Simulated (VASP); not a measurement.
The system is HoN.

```
Ho N
1.0
     0.00000    2.43700    2.43700
     2.43700    0.00000    2.43700
     2.43700    2.43700    0.00000
Ho N
1 1
Direct
  0.00000 0.00000 0.00000
  0.50000 0.50000 0.50000
```

Base run:

| Property | Result |
| --- | --- |
| Program | VASP 6.6.1 |
| Functional | LDA |
| Potentials or basis | VASP PAW PBE potentials, release 64 (Ho, N) |
| Cutoff | 600 eV |
| k mesh | 8 × 8 × 8 |
| Occupations | fermi-dirac, width 0.1 eV |
| Spin | collinear spin, ferromagnetic start |
| Starting moments | [5.28, 0.0] μB |
| Fixed moment | 5.28 μB |
| Hubbard terms | Ho f U = 5.4 eV |

Its results: pressure -8.8 GPa; site moments Ho +4.29; N +0.40 μB.

**Question.** After a change of settings the same cell gave: pressure -5.0 GPa; site moments Ho +3.33; N -0.54 μB. Which change was it?
A. fixed moment from 5.28 μB to 2.26 μB; moments at the start from [5.28, 0.0] to [2.26, 0.0]
B. fixed moment from 5.28 μB to 6.04 μB; moments at the start from [5.28, 0.0] to [6.04, 0.0]
C. fixed moment from 5.28 μB to 3.77 μB; moments at the start from [5.28, 0.0] to [3.77, 0.0]
D. fixed moment from 5.28 μB to 1.51 μB; moments at the start from [5.28, 0.0] to [1.51, 0.0]

**Answer.** A.

Caveats: the magnetic or orbital state may not be the lowest; the cell stands under tension; the PAW data sets were made with another functional, which shifts forces and pressure a little; the total moment is fixed, so each spin has its own Fermi level and the state may be an excited one.

Time and hardware: 6 timed runs behind this (LDA+U single point; inputs of 2 atoms) took 1.7 to 5.9 min of wall time each (median 4 min), on one MPI rank of various AMD EPYC and Intel Xeon processors. Launch command: `mpirun -np 1 vasp_std > vasp.out`. The hosts were shared, so the times are rough.
